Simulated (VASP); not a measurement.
Wanted: the native input for a VASP 6.6.1 run.

```
Task                   : single point
Functional             : PBE
Potentials or basis    : VASP PAW PBE potentials, release 64 (Ga_d, As)
Cutoff                 : 520 eV
k mesh                 : 5 × 5 × 5
Occupations            : gaussian, width 0.1 eV
Spin                   : no spin polarisation
Dipole correction      : no
Further INCAR settings : LREAL = Auto; ALGO = Fast; EDIFF = 1e-06; NBANDS = 82
```

The structure of Ga8As7 lies in POSCAR:

```
Ga8As7
1.0
   -5.7702160000     -5.7698150000      0.0005950000
   -0.0576320000     -5.7119910000      5.7154610000
   -5.7124520000     -0.0576300000      5.7154240000
Ga As
8 7
Direct
    0.0030766645      0.0120180798      0.5113418491
    0.4735342140      0.0128286133      0.5123866288
    0.0123168914      0.5378151977      0.4363535143
    0.4937429947      0.4972466729      0.5149354389
    0.0123180860      0.9369385554      0.0373070383
    0.4940454268      0.0152965327      0.9962464278
    0.9826324660      0.4841422419      0.9837376753
    0.5498697359      0.4833848008      0.9833356794
    0.1222788542      0.1159931561      0.1341879780
    0.6261771626      0.1158019411      0.1348509372
    0.6160674189      0.6332403212      0.1328260239
    0.1038865541      0.1459309617      0.6454875843
    0.6268287010      0.1239715868      0.6230350793
    0.1220272523      0.6348038846      0.6155921039
    0.6261263452      0.6352628821      0.6157504076
```

This cell differs from its parent crystal: atoms taken out.

One way to write it, as run:

INCAR

```
SYSTEM = Ga8As7
PREC = Accurate
ENCUT = 520
EDIFF = 1E-6
ISMEAR = 0
SIGMA = 0.1
LREAL = Auto
LASPH = .True.
NELM = 80
ALGO = Fast
ISIF = 2
LWAVE = .False.
LCHARG = .False.
GGA = PE
NBANDS = 82
KPAR = 4
```

KPOINTS

```
regular mesh
0
Gamma
  5 5 5
  0 0 0
```

Potentials or basis: VASP PAW PBE potentials, release 64 (Ga_d, As).

Run with:

```console
$ cat potpaw_PBE.64/Ga_d/POTCAR potpaw_PBE.64/As/POTCAR > POTCAR
$ mpirun -np 4 vasp_std > vasp.out
```

It gave:

```json
{
  "Pressure": "0.0 GPa",
  "Largest force": "0.080 eV/Å",
  "Band gap on the k mesh": "zero (an odd number of electrons rules out a gap without spin polarisation)"
}
```

Caveat: the cell differs from its parent crystal (atoms taken out); an odd number of electrons without spin polarisation forces a metal; a magnetic or distorted state may lie lower.

Wall time 14 min on 4 MPI ranks on Oxide Virtual Turin-like Processor, with other jobs on the host, peak memory 1.3 GiB a rank.
